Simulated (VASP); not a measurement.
# HoO (P-6m2) in VASP: further runs

Runs on HoO. Level: LDA+U. Tasks: single point.

Program: VASP 6.6.1. These are calculated values, not measurements. Logs are shortened: lines on timing, memory, paths and dates and some standing lists are left out, and cuts for length are marked.

### 1 The cell of the first run

It takes space group P-6m2 (No. 187, hexagonal). The conventional cell has a = 3.064 Å, b = 3.064 Å, c = 2.990 Å, α = 90.00°, β = 90.00°, γ = 120.00°. Ho (site symmetry -6m2) has 6 O at 2.32 Å and 8 Ho at 2.99 to 3.06 Å within 3.1 Å. Within 3.1 Å of O (site symmetry -6m2) lie 6 Ho at 2.32 Å and 8 O at 2.99 to 3.06 Å.

### 2 Single point, LDA+U, collinear spin, ferromagnetic start

Input file INCAR:

```
ALGO = Normal
EDIFF = 1E-6
ENCUT = 600
GGA = CA
GGA_COMPAT = F
ISIF = 2
ISMEAR = 0
ISPIN = 2
LASPH = T
LCHARG = T
LDAU = T
LDAUJ = 0 0
LDAUL = 3 -1
LDAUPRINT = 1
LDAUTYPE = 2
LDAUU = 1 0
LELF = T
LMAXMIX = 6
LORBIT = 11
LREAL = F
LVHAR = T
LWAVE = F
MAGMOM = 2 0
NBANDS = 24
NELM = 200
NUPDOWN = 2.0
PREC = Accurate
SIGMA = 0.05
```

Input file KPOINTS:

```
k-points
0
Gamma
  7 7 6
```

Input file POSCAR:

```
HoO
1.0
    3.0640300800      0.0000000000      0.0000000000
   -1.5320150400      2.6535278900      0.0000000000
    0.0000000000      0.0000000000      2.9903415500
Ho O
1 1
Direct
    0.0000000000      0.0000000000      0.0000000000
    0.6666666667      0.3333333333      0.5000000000
```

Potentials or basis: VASP PAW PBE potentials, release 64 (Ho, O).

The run is started by

```console
> cat potpaw_PBE.64/Ho/POTCAR potpaw_PBE.64/O/POTCAR > POTCAR
> mpirun -np 1 vasp_std > vasp.out
```

OUTCAR:

```text
EDIFF = 1E-6
   ENCUT = 600
   GGA = CA
   ISIF = 2
   ISMEAR = 0
   ISPIN = 2
   LASPH = T
   LORBIT = 11
   LREAL = F
   NELM = 200
   NUPDOWN = 2.0
   PREC = Accurate

 ion  position               nearest neighbor table
   1  0.000  0.000  0.000-   2 2.32   2 2.32   2 2.32   2 2.32   2 2.32   2 2.32
   2  0.667  0.333  0.500-   1 2.32   1 2.32   1 2.32   1 2.32   1 2.32   1 2.32

  LATTYP: Found a hexagonal cell.
 ALAT       =     3.0640300800
 C/A-ratio  =     0.9759504548

  Lattice vectors:

 A1 = (   3.0640300800,   0.0000000000,   0.0000000000)
 A2 = (  -1.5320150400,   2.6535278900,   0.0000000000)
 A3 = (   0.0000000000,   0.0000000000,   2.9903415500)

Analysis of symmetry for initial positions (statically):
=====================================================================
 Subroutine PRICEL returns:
 Original cell was already a primitive cell.

 Routine SETGRP: Setting up the symmetry group for a
 hexagonal supercell.

 Subroutine GETGRP returns: Found 12 space group operations
 (whereof 12 operations were pure point group operations)
 out of a pool of 24 trial point group operations.

The static configuration has the point symmetry D_3h.

Analysis of symmetry for dynamics (positions and initial velocities):
=====================================================================
 Subroutine PRICEL returns:
 Original cell was already a primitive cell.

 Routine SETGRP: Setting up the symmetry group for a
 hexagonal supercell.

 Subroutine GETGRP returns: Found 12 space group operations
 (whereof 12 operations were pure point group operations)
 out of a pool of 24 trial point group operations.

The dynamic configuration has the point symmetry D_3h.
[... 188 lines left out ...]
  o =  0.9593  v =  0.0000  0.0000  0.0000  0.0000  0.0000  0.0000  0.0000 -0.0000 -0.0000  0.0000 -0.0000 -0.0000  0.0000 -1.0000      0.0000  0.0000  0.0000  0.0000  0.0000  0.0000  0.0000  0.0000  0.0000  0.0000  0.0000  0.0000  0.0000  0.0000
  o =  0.9754  v =  1.0000 -0.0000 -0.0000 -0.0000  0.0000  0.0000 -0.0000  0.0000  0.0000  0.0000  0.0000  0.0000  0.0000  0.0000      0.0000  0.0000  0.0000  0.0000  0.0000  0.0000  0.0000  0.0000  0.0000  0.0000  0.0000  0.0000  0.0000  0.0000
  o =  0.9768  v = -0.0000 -0.0000  0.0000 -0.0000  1.0000 -0.0000 -0.0000  0.0000  0.0000  0.0000  0.0000  0.0000  0.0000  0.0000      0.0000  0.0000  0.0000  0.0000  0.0000  0.0000  0.0000  0.0000  0.0000  0.0000  0.0000  0.0000  0.0000  0.0000
  o =  0.9768  v = -0.0000  0.0000 -1.0000 -0.0000  0.0000  0.0000 -0.0000  0.0000  0.0000  0.0000  0.0000  0.0000  0.0000  0.0000      0.0000  0.0000  0.0000  0.0000  0.0000  0.0000  0.0000  0.0000  0.0000  0.0000  0.0000  0.0000  0.0000  0.0000
  o =  0.9801  v = -0.0000 -0.0000  0.0000 -0.0000 -0.0000 -0.0000 -1.0000  0.0000  0.0000  0.0000  0.0000  0.0000  0.0000  0.0000      0.0000  0.0000  0.0000  0.0000  0.0000  0.0000  0.0000  0.0000  0.0000  0.0000  0.0000  0.0000  0.0000  0.0000
  o =  0.9916  v = -0.0000 -0.2893 -0.0000  0.0000  0.0000  0.9572 -0.0000  0.0000  0.0000  0.0000  0.0000  0.0000  0.0000  0.0000      0.0000  0.0000  0.0000  0.0000  0.0000  0.0000  0.0000  0.0000  0.0000  0.0000  0.0000  0.0000  0.0000  0.0000
  o =  0.9916  v = -0.0000 -0.9572 -0.0000 -0.0000 -0.0000 -0.2893  0.0000  0.0000  0.0000  0.0000  0.0000  0.0000  0.0000  0.0000      0.0000  0.0000  0.0000  0.0000  0.0000  0.0000  0.0000  0.0000  0.0000  0.0000  0.0000  0.0000  0.0000  0.0000

 number of electron      27.0000017 magnetization       2.0000004

 Free energy of the ion-electron system (eV)
  ---------------------------------------------------
  ext. energy  EPLUGINS =         0.00000000
  ---------------------------------------------------
  free energy    TOTEN  =       -16.31055776 eV

  energy without entropy =      -16.30595187  energy(sigma->0) =      -16.30825481

 E-fermi :   6.1455     XC(G=0): -13.2852

 val. band max:        6.0242059240   @ k =   0.2857   0.0000   0.5000
 cond. band min:       5.1701041556   @ k =   0.4286   0.0000   0.1667
 fundamental gap:     -0.8541017683
 Fermi energy:         5.1309810887

 spin component 1

 k-point     1 :       0.0000    0.0000    0.0000
  band No.  band energies     occupation
      1     -41.4144      1.00000
      2     -16.0648      1.00000
      3     -16.0648      1.00000
      4     -15.8680      1.00000
      5     -14.1667      1.00000
      6       0.8008      1.00000
[... 1289 lines left out ...]
     23      21.8510      0.00000
     24      25.1492      0.00000

 [... further k-points ...]

------------------------ aborting loop because EDIFF is reached ----------------------------------------

  FORCE on cell =-STRESS in cart. coord.  units (eV):
  Direction    XX          YY          ZZ          XY          YZ          ZX
  --------------------------------------------------------------------------------------
  -------------------------------------------------------------------------------------
  Total        3.1760363      3.1760363      1.5260383      0.0000000      0.0000000      0.0000000
  in kB      209.2948590    209.2948595    100.5630727      0.0000000      0.0000000      0.0000000
  external PRESSURE =     173.0509304 kB  Pullay stress =       0.0000000 kB

 VOLUME and BASIS-vectors are now :
 -----------------------------------------------------------------------------
  energy-cutoff  :      600.00
  volume of cell :       24.31
      direct lattice vectors                 reciprocal lattice vectors
     3.064030080  0.000000000  0.000000000     0.326367553  0.188428394  0.000000000
    -1.532015040  2.653527890  0.000000000     0.000000000  0.376856789  0.000000000
     0.000000000  0.000000000  2.990341550     0.000000000  0.000000000  0.334409961

 POSITION                                       TOTAL-FORCE (eV/Angst)
 -----------------------------------------------------------------------------------
      0.00000      0.00000      0.00000        -0.000000     -0.000000      0.000000
      1.53202      0.88451      1.49517         0.000000      0.000000      0.000000
 -----------------------------------------------------------------------------------
    total drift:                               -0.000000      0.000000      0.000000

  FREE ENERGIE OF THE ION-ELECTRON SYSTEM (eV)
  ---------------------------------------------------
  free  energy   TOTEN  =       -16.3105577589 eV

  energy  without entropy=      -16.3059518650  energy(sigma->0) =      -16.30825481

 total charge

# of ion       s       p       d       f       tot
--------------------------------------------------
    1        2.069   5.779   0.585  10.458  18.891
    2        1.543   3.487   0.000   0.000   5.030
--------------------------------------------------
tot          3.612   9.266   0.585  10.458  23.921

 magnetization (x)

# of ion       s       p       d       f       tot
--------------------------------------------------
    1       -0.007  -0.029  -0.113   2.274   2.125
    2       -0.001   0.001   0.000   0.000  -0.000
--------------------------------------------------
tot         -0.009  -0.027  -0.113   2.274   2.125
```

OSZICAR:

```text
N       E                     dE             d eps       ncg     rms          rms(c)
DAV:   1     0.158680440249E+03    0.15868E+03   -0.10797E+04  4304   0.701E+03
DAV:   2     0.670596562308E+00   -0.15801E+03   -0.14272E+03  4144   0.604E+02
[... 10 lines left out ...]
DAV:  13    -0.163118605111E+02   -0.88897E-04   -0.32834E-03  5456   0.177E+00    0.260E+00
DAV:  14    -0.163113195374E+02    0.54097E-03   -0.72142E-04  5416   0.541E-01    0.218E+00
DAV:  15    -0.163107337796E+02    0.58576E-03   -0.13058E-03  4928   0.932E-01    0.106E+00
DAV:  16    -0.163105423785E+02    0.19140E-03   -0.77351E-04  5440   0.576E-01    0.179E-01
DAV:  17    -0.163105548736E+02   -0.12495E-04   -0.17871E-04  4984   0.176E-01    0.595E-02
DAV:  18    -0.163105567974E+02   -0.19238E-05   -0.26674E-05  5240   0.833E-02    0.268E-02
DAV:  19    -0.163105577589E+02   -0.96150E-06   -0.17090E-06  2872   0.287E-02
   1 F= -.16310558E+02 E0= -.16308255E+02  d E =-.460589E-02  mag=     2.0000
```

stdout:

```text
POSCAR found type information on POSCAR HoO
 POSCAR found :  2 types and       2 ions
 scaLAPACK will be used
 -----------------------------------------------------------------------------
|                                                                             |
|                                                                             |
|     You enforced a specific xc type in the INCAR file but a different       |
|     I HOPE YOU KNOW WHAT YOU ARE DOING!                                     |
|                                                                             |
 -----------------------------------------------------------------------------

 LDA part: xc-table for (Slater(with rela. corr.)+CA(PZ))
 , standard interpolation
 POSCAR, INCAR and KPOINTS ok, starting setup
 FFT: planning ... GRIDC
 FFT: planning ... GRID_SOFT
 FFT: planning ... GRID
 WAVECAR not read
 entering main loop
```

Wall time 41 s (1 thread of Intel Xeon (Emerald Rapids), shared host); peak memory 0.17 GiB.

Results:

| Item | Value |
| --- | --- |
| Free energy | -16.3106 eV |
| Pressure | 17.3 GPa |
| Net moment | 2.00 μB per cell |
| Site moments | Ho +2.12; O -0.00 μB |
| Valence electrons inside the program's atomic spheres | Ho 18.89; O 5.03 |

Eigenvalues of the final occupation matrices:
```
    site  spin  trace                         eigenvalues
site 1 f     1   6.37  0.48 0.98 0.98 0.98 0.98 0.99 0.99
site 1 f     2   4.10  0.03 0.03 0.30 0.92 0.92 0.94 0.96
```

Caveat: the magnetic or orbital state may not be the lowest; the stress differs along the axes, from 10 to 21 GPa; the PAW data sets were made with another functional, which shifts forces and pressure a little; spin-orbit coupling is left out, which moves the levels of the heavy elements; the total moment is fixed, so each spin has its own Fermi level and the state may be an excited one.

### 3 Single point, LDA+U, collinear spin, ferromagnetic start

Input file INCAR:

```
PREC = Accurate
ENCUT = 600
EDIFF = 1E-6
ISMEAR = 0
SIGMA = 0.05
LREAL = F
LASPH = T
NELM = 200
ALGO = Normal
ISIF = 2
LWAVE = F
LCHARG = F
ISPIN = 2
MAGMOM = 3.62 -0.03
LORBIT = 11
NUPDOWN = 3.0
LMAXMIX = 6
LDAU = T
LDAUTYPE = 2
LDAUL = 3 -1
LDAUU = 1 0
LDAUJ = 0 0
LDAUPRINT = 1
GGA = CA
NBANDS = 24
GGA_COMPAT = F
```

Input file KPOINTS:

```
regular mesh
0
Gamma
  7 7 6
```

POSCAR is that of step 2.

Potentials or basis: VASP PAW PBE potentials, release 64 (Ho, O).

The run is started by

```console
> cat potpaw_PBE.64/Ho/POTCAR potpaw_PBE.64/O/POTCAR > POTCAR
> mpirun -np 1 vasp_std > vasp.out
```

Run time: 43 s. Hardware: 1 thread of Intel Xeon 8481C, shared host; peak memory 0.17 GiB.

It converged, with:

- Free energy: -17.2645 eV
- Pressure: 18.8 GPa
- Net moment: 3.00 μB per cell
- Site moments: Ho +3.18; O -0.01 μB
- Valence electrons inside the program's atomic spheres: Ho 18.86; O 5.03

Stress tensor (GPa, compression positive):
```
21.63  0.00  0.00
 0.00 21.63  0.00
 0.00  0.00 13.13
```

Eigenvalues of the final occupation matrices:
```csv
site,spin,trace,eigenvalues
site 1 f,1,6.90,0.98 0.98 0.98 0.98 0.98 0.99 0.99
site 1 f,2,3.50,0.06 0.06 0.07 0.43 0.96 0.96 0.96
```

Caveat: the magnetic or orbital state may not be the lowest; the stress differs along the axes, from 13 to 22 GPa; the PAW data sets were made with another functional, which shifts forces and pressure a little; spin-orbit coupling is left out, which moves the levels of the heavy elements; the total moment is fixed, so each spin has its own Fermi level and the state may be an excited one. The state reached can hang on the start; a lower one may exist.

### 4 Single point, LDA+U, collinear spin, ferromagnetic start

Input file INCAR:

```
SYSTEM = HoO
PREC = Accurate
ENCUT = 600
EDIFF = 1E-6
ISMEAR = 0
SIGMA = 0.05
LREAL = .False.
LASPH = .True.
NELM = 200
ALGO = Normal
ISIF = 2
LWAVE = .False.
LCHARG = .True.
ISPIN = 2
MAGMOM = 4.3 0.05
LORBIT = 11
NUPDOWN = 4.4
LMAXMIX = 6
LDAU = .True.
LDAUTYPE = 2
LDAUL = 3 -1
LDAUU = 1 0
LDAUJ = 0 0
LDAUPRINT = 1
GGA = CA
LELF = .True.
LVHAR = .True.
NBANDS = 24
GGA_COMPAT = .False.
```

Input file KPOINTS:

```
regular mesh
0
Gamma
  7 7 6
  0 0 0
```

POSCAR is that of step 3.

The run is started by

```console
> cat potpaw_PBE.64/Ho/POTCAR potpaw_PBE.64/O/POTCAR > POTCAR
> mpirun -np 1 vasp_std > vasp.out
```

It took 3.2 min on 1 thread of AMD EPYC (Zen 3), shared host; peak memory 0.15 GiB.

It converged, with:

| Item | Value |
| --- | --- |
| Free energy | -17.0209 eV |
| Pressure | 20.3 GPa |
| Net moment | 4.40 μB per cell |
| Site moments | Ho +4.03; O +0.02 μB |
| Valence electrons inside the program's atomic spheres | Ho 18.78; O 5.03 |

Stress tensor (GPa, compression positive):
```
21.11  0.00  0.00
 0.00 21.11  0.00
 0.00  0.00 18.60
```

Eigenvalues of the final occupation matrices:
```tsv
site	spin	trace	eigenvalues
site 1 f	1	6.95	0.99 0.99 0.99 0.99 0.99 1.00 1.00
site 1 f	2	3.24	0.01 0.02 0.02 0.27 0.96 0.97 0.97
```

Caveat: the magnetic or orbital state may not be the lowest; the cell stands under pressure; the PAW data sets were made with another functional, which shifts forces and pressure a little; spin-orbit coupling is left out, which moves the levels of the heavy elements; the total moment is fixed, so each spin has its own Fermi level and the state may be an excited one. The state reached can hang on the start; a lower one may exist.

### 5 Single point, LDA+U, collinear spin, ferromagnetic start

Input file INCAR:

```
SYSTEM = HoO
PREC = Accurate ; ENCUT = 600
EDIFF = 1E-6 ; ISMEAR = 0
SIGMA = 0.05 ; LREAL = .False.
LASPH = .True. ; NELM = 200
ALGO = Normal ; ISIF = 2
LWAVE = .False. ; LCHARG = .False.
ISPIN = 2 ; MAGMOM = 4 0
LORBIT = 11 ; LMAXMIX = 6
LDAU = .True. ; LDAUTYPE = 2
LDAUL = 3 -1 ; LDAUU = 1 0
LDAUJ = 0 0 ; LDAUPRINT = 1
GGA = CA ; NBANDS = 24
GGA_COMPAT = .False.
```

Input file KPOINTS:

```
Automatic mesh
0
Gamma
  7 7 6
  0 0 0
```

POSCAR is that of step 4.

Potentials or basis: VASP PAW PBE potentials, release 64 (Ho, O).

The run is started by

```console
> cat potpaw_PBE.64/Ho/POTCAR potpaw_PBE.64/O/POTCAR > POTCAR
> mpirun -np 1 vasp_std > vasp.out
```

OUTCAR:

```text
SYSTEM = HoO
   PREC = Accurate
   ENCUT = 600
   EDIFF = 1E-6
   ISMEAR = 0
   LREAL = .False.
   LASPH = .True.
   NELM = 200
   ISIF = 2
   ISPIN = 2
   LORBIT = 11
   GGA = CA

 ion  position               nearest neighbor table
   1  0.000  0.000  0.000-   2 2.32   2 2.32   2 2.32   2 2.32   2 2.32   2 2.32
   2  0.667  0.333  0.500-   1 2.32   1 2.32   1 2.32   1 2.32   1 2.32   1 2.32

  LATTYP: Found a hexagonal cell.
 ALAT       =     3.0640300800
 C/A-ratio  =     0.9759504548
[... 1561 lines left out ...]
  external PRESSURE =     169.9929641 kB  Pullay stress =       0.0000000 kB

 VOLUME and BASIS-vectors are now :
 -----------------------------------------------------------------------------
  energy-cutoff  :      600.00
  volume of cell :       24.31
      direct lattice vectors                 reciprocal lattice vectors
     3.064030080  0.000000000  0.000000000     0.326367553  0.188428394  0.000000000
    -1.532015040  2.653527890  0.000000000     0.000000000  0.376856789  0.000000000
     0.000000000  0.000000000  2.990341550     0.000000000  0.000000000  0.334409961

 POSITION                                       TOTAL-FORCE (eV/Angst)
 -----------------------------------------------------------------------------------
      0.00000      0.00000      0.00000        -0.000000      0.000000      0.000000
      1.53202      0.88451      1.49517         0.000000     -0.000000      0.000000
 -----------------------------------------------------------------------------------
    total drift:                               -0.000000      0.000000      0.000000

  FREE ENERGIE OF THE ION-ELECTRON SYSTEM (eV)
  ---------------------------------------------------
  free  energy   TOTEN  =       -17.3318778312 eV

  energy  without entropy=      -17.3256681750  energy(sigma->0) =      -17.32877300

 total charge

# of ion       s       p       d       f       tot
--------------------------------------------------
    1        2.070   5.774   0.654  10.354  18.853
    2        1.542   3.488   0.000   0.000   5.030
--------------------------------------------------
tot          3.612   9.262   0.654  10.354  23.882

 magnetization (x)

# of ion       s       p       d       f       tot
--------------------------------------------------
    1       -0.002  -0.028  -0.007   3.450   3.413
    2       -0.001   0.003   0.000   0.000   0.001
--------------------------------------------------
tot         -0.004  -0.026  -0.007   3.450   3.414
```

OSZICAR:

```text
N       E                     dE             d eps       ncg     rms          rms(c)
DAV:   1     0.157493082379E+03    0.15749E+03   -0.10778E+04  4336   0.702E+03
DAV:   2    -0.519060188846E+00   -0.15801E+03   -0.14077E+03  4184   0.598E+02
[... 13 lines left out ...]
DAV: 117    -0.173319962913E+02    0.50498E-03   -0.40683E-04  4288   0.382E-01    0.129E-01
DAV: 118    -0.173319052317E+02    0.91060E-04   -0.80768E-05  4840   0.169E-01    0.550E-02
DAV: 119    -0.173318768239E+02    0.28408E-04   -0.77187E-05  3232   0.190E-01    0.264E-02
DAV: 120    -0.173318798948E+02   -0.30709E-05   -0.45075E-06  2832   0.520E-02    0.209E-02
DAV: 121    -0.173318777872E+02    0.21075E-05   -0.40206E-06  1888   0.473E-02    0.146E-02
DAV: 122    -0.173318778312E+02   -0.43922E-07   -0.51787E-07  1904   0.148E-02
   1 F= -.17331878E+02 E0= -.17328773E+02  d E =-.620966E-02  mag=     3.4184
```

Run time: 5.5 min. Hardware: 1 thread of Intel Xeon 8481C, shared host; peak memory 0.18 GiB.

Results:

```yaml
Free_energy: -17.3319 eV
Pressure: 17.0 GPa
Net_moment: 3.42 μB per cell
Site_moments: Ho +3.41; O +0.00 μB
Valence_electrons_inside_the_program's_atomic_spheres: Ho 18.85; O 5.03
```

Levels at points of the mesh, in eV from the Fermi level:
Spin up:
```tsv
k point	band 13	band 14	band 15	band 16	band 17	band 18
(0.00, 0.00, 0.00)	-2.78	-2.78	-2.41	-1.81	1.38	4.69
(0.00, 0.00, 0.50)	-2.71	-2.71	-2.40	2.68	2.70	2.70
```
Spin down:
| k point | band 10 | band 11 | band 12 | band 13 | band 14 | band 15 |
| --- | --- | --- | --- | --- | --- | --- |
| (0.00, 0.00, 0.00) | -0.86 | -0.84 | -0.84 | 0.21 | 0.40 | 0.40 |
| (0.00, 0.00, 0.50) | -0.68 | -0.68 | 0.22 | 0.33 | 0.63 | 0.63 |

Eigenvalues of the final occupation matrices:
| site | spin | trace | eigenvalues |
| --- | --- | --- | --- |
| site 1 f | 1 | 6.91 | 0.98 0.98 0.99 0.99 0.99 0.99 0.99 |
| site 1 f | 2 | 3.46 | 0.02 0.02 0.03 0.70 0.76 0.96 0.96 |

Caveat: the magnetic or orbital state may not be the lowest; the stress differs along the axes, from 13 to 19 GPa; the PAW data sets were made with another functional, which shifts forces and pressure a little; spin-orbit coupling is left out, which moves the levels of the heavy elements.

### 6 Overview

```tsv
fixed moment (μB)	pressure (GPa)	moment (μB)
2.0	17.3	2.00
3.0	18.8	3.00
4.4	20.3	4.40
-	17.0	3.42
```

Alike in all rows: task single point; level LDA+U; potentials or basis VASP PAW PBE potentials, release 64 (Ho, O); spin collinear, ferromagnetic start; Ho f U = 1.0 eV; cell as given; k mesh 7 × 7 × 6; cutoff (eV) 600; smearing gaussian 0.05 eV.

Caveats: the magnetic or orbital state may not be the lowest; the PAW data sets were made with another functional, which shifts forces and pressure a little; spin-orbit coupling is left out, which moves the levels of the heavy elements; the total moment is fixed, so each spin has its own Fermi level and the state may be an excited one (at least some runs); the stress differs along the axes, from 10 to 21 GPa (at least some runs); the stress differs along the axes, from 13 to 22 GPa (at least some runs); the cell stands under pressure (at least some runs).

Total energies depend on the potentials used, so only differences within one code and one set of settings carry meaning.
